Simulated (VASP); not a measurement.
# Bi (I4/mmm) in VASP: further runs, part 2 of 2

VASP 6.6.1. Earlier steps stand in the parts before.

## (5) Single point, PBEsol+D3(BJ) (31.90 Å³/atom)

File INCAR:

```
SYSTEM = Bi
  PREC = Accurate
  ENCUT = 520
  EDIFF = 1E-7
  ISMEAR = 0
  SIGMA = 0.15
  LREAL = .False.
  LASPH = .True.
  NELM = 60
  ALGO = Fast
  ISIF = 2
  LWAVE = .False.
  LCHARG = .True.
  GGA = PS
  IVDW = 12
  LELF = .True.
  LVHAR = .True.
  NBANDS = 14
```

File KPOINTS:

```
regular mesh
0
Gamma
  18 18 18
  0 0 0
```

File POSCAR:

```
Bi
1.0
   -2.0483245797      2.0483245797      1.9008452099
    2.0483245797     -2.0483245797      1.9008452099
    2.0483245797      2.0483245797     -1.9008452099
Bi
1
Direct
    0.0000000000      0.0000000000      0.0000000000
```

Potentials or basis: VASP PAW PBE potentials, release 64 (Bi_d).

Run with:

```
> cat potpaw_PBE.64/Bi_d/POTCAR > POTCAR
> mpirun -np 1 vasp_std > vasp.out
```

OUTCAR:

```text
SYSTEM = Bi
   PREC = Accurate
   ENCUT = 520
   EDIFF = 1E-7
   ISMEAR = 0
   LREAL = .False.
   LASPH = .True.
   NELM = 60
   ISIF = 2
   GGA = PS
   IVDW = 12
 IVDW          = 12

 ion  position               nearest neighbor table
   1  0.000  0.000  0.000-

  LATTYP: Found a body centered tetragonal cell.
 ALAT       =     4.0966491594
 C/A-ratio  =     0.9280000000

  Lattice vectors:

 A1 = (  -2.0483245797,   2.0483245797,   1.9008452099)
 A2 = (   2.0483245797,  -2.0483245797,   1.9008452099)
 A3 = (   2.0483245797,   2.0483245797,  -1.9008452099)

Analysis of symmetry for initial positions (statically):
=====================================================================
 Subroutine PRICEL returns:
 Original cell was already a primitive cell.

 Routine SETGRP: Setting up the symmetry group for a
 body centered tetragonal supercell.

 Subroutine GETGRP returns: Found 16 space group operations
 (whereof 16 operations were pure point group operations)
 out of a pool of 16 trial point group operations.

The static configuration has the point symmetry D_4h.

Analysis of symmetry for dynamics (positions and initial velocities):
[... 174 lines left out ...]
      7      12.2138      0.00000
      8      12.2138      0.00000
      9      12.6467      0.00000
     10      16.1489      0.00000
     11      17.7404      0.00000
     12      17.7404      0.00000
     13      18.0996      0.00000
     14      18.5532      0.00000
[... 377 lines left out ...]
      1     -15.5030      2.00000
      2     -15.4701      2.00000
      3     -15.4237      2.00000
      4     -15.3921      2.00000
      5     -15.3702      2.00000
      6      -5.2256      2.00000
      7       8.2054      0.00000
      8      10.4816      0.00000
      9      11.5298      0.00000
     10      15.1943      0.00000
     11      16.2697      0.00000
     12      18.0417      0.00000
     13      19.2324      0.00000
     14      20.5830      0.00000

 [... further k-points ...]

------------------------ aborting loop because EDIFF is reached ----------------------------------------

 Edisp (eV)   -0.50975

 E8    (eV) :    -0.3644

  FORCE on cell =-STRESS in cart. coord.  units (eV):
  Direction    XX          YY          ZZ          XY          YZ          ZX
  --------------------------------------------------------------------------------------
  -------------------------------------------------------------------------------------
  Total      -1.19430    -1.19430    -1.09684     0.00000    -0.00000     0.00000
  in kB     -59.98167   -59.98167   -55.08706     0.00000    -0.00000     0.00000
  external pressure =      -58.35 kB  Pullay stress =        0.00 kB

 VOLUME and BASIS-vectors are now :
 -----------------------------------------------------------------------------
  energy-cutoff  :      520.00
  volume of cell :       31.90
      direct lattice vectors                 reciprocal lattice vectors
    -2.048324580  2.048324580  1.900845210     0.000000000  0.244101938  0.263040882
     2.048324580 -2.048324580  1.900845210     0.244101938  0.000000000  0.263040882
     2.048324580  2.048324580 -1.900845210     0.244101938  0.244101938  0.000000000

 POSITION                                       TOTAL-FORCE (eV/Angst)
 -----------------------------------------------------------------------------------
      0.00000      0.00000      0.00000         0.000000     -0.000000      0.000000
 -----------------------------------------------------------------------------------
    total drift:                                0.000000     -0.000000     -0.000000

  FREE ENERGIE OF THE ION-ELECTRON SYSTEM (eV)
  ---------------------------------------------------
  free  energy   TOTEN  =        -4.7099193754 eV

  energy  without entropy=       -4.7025470415  energy(sigma->0) =       -4.70623321
```

OSZICAR:

```text
N       E                     dE             d eps       ncg     rms          rms(c)
DAV:   1     0.115056930598E+03    0.11506E+03   -0.76370E+03 13584   0.122E+03
DAV:   2     0.250969938623E+01   -0.11255E+03   -0.10903E+03 14706   0.341E+02
DAV:   3    -0.404923226592E+01   -0.65589E+01   -0.65354E+01 16934   0.797E+01
DAV:   4    -0.420221298831E+01   -0.15298E+00   -0.15295E+00 17024   0.130E+01
DAV:   5    -0.420872424269E+01   -0.65113E-02   -0.65111E-02 19320   0.243E+00    0.478E-01
RMM:   6    -0.420165873113E+01    0.70655E-02   -0.87435E-03 16359   0.109E+00    0.283E-01
RMM:   7    -0.420009684457E+01    0.15619E-02   -0.71598E-03 16386   0.839E-01    0.861E-02
RMM:   8    -0.420013361709E+01   -0.36773E-04   -0.10896E-03 18325   0.463E-01    0.140E-02
RMM:   9    -0.420016999811E+01   -0.36381E-04   -0.35002E-04 20450   0.176E-01    0.971E-03
RMM:  10    -0.420017109206E+01   -0.10939E-05   -0.66949E-05 18268   0.119E-01    0.248E-03
RMM:  11    -0.420017362686E+01   -0.25348E-05   -0.34938E-05 23198   0.546E-02    0.214E-03
RMM:  12    -0.420017405410E+01   -0.42724E-06   -0.41244E-06 20441   0.184E-02    0.232E-03
RMM:  13    -0.420017397806E+01    0.76042E-07   -0.68692E-07 14550   0.800E-03
   1 F= -.47099194E+01 E0= -.47062332E+01  d E =-.737233E-02
```

Wall time 3.4 min (1 thread of Intel Xeon Platinum 8375C at 2.90GHz (Ice Lake), shared host); peak memory 0.31 GiB.

What came out:

| Item | Value |
| --- | --- |
| Free energy | -4.7099 eV |
| Pressure | -5.8 GPa |
| Band gap on the k mesh | zero (an odd number of electrons rules out a gap without spin polarisation) |
| Dispersion energy per atom | -0.510 eV |

Caveat: the cell stands under tension; the PAW data sets were made with another functional, which shifts forces and pressure a little; spin-orbit coupling is left out, which moves the levels of the heavy elements.

## (6) Overview

| cell | further INCAR settings | gap on the mesh (eV) | pressure (GPa) |
| --- | --- | --- | --- |
| a = 3.478 Å, angles 113.7, 113.7, 101.2°, 1 atom | ALGO = Fast; EDIFF = 1e-06; NBANDS = 14 | none | -5.7 |
| a = 3.534 Å, angles 118.4, 118.4, 92.7°, 1 atom | ALGO = Fast; EDIFF = 1e-06; NBANDS = 14 | none | -5.7 |
| a = 3.630 Å, angles 123.4, 123.4, 84.2°, 1 atom | ALGO = Fast; EDIFF = 1e-07; NBANDS = 14 | none | -5.5 |
| a = 3.465 Å, angles 107.5, 107.5, 113.5°, 1 atom | ALGO = Fast; EDIFF = 1e-07; NBANDS = 14 | none | -5.8 |

Alike in all rows: task single point; level PBEsol+D3(BJ); potentials or basis VASP PAW PBE potentials, release 64 (Bi_d); no spin polarisation; k mesh 18 × 18 × 18; cutoff (eV) 520; smearing gaussian 0.15 eV.

Caveats: the cell stands under tension; the PAW data sets were made with another functional, which shifts forces and pressure a little; spin-orbit coupling is left out, which moves the levels of the heavy elements.

Absolute energies hang on the potentials; compare differences alone.
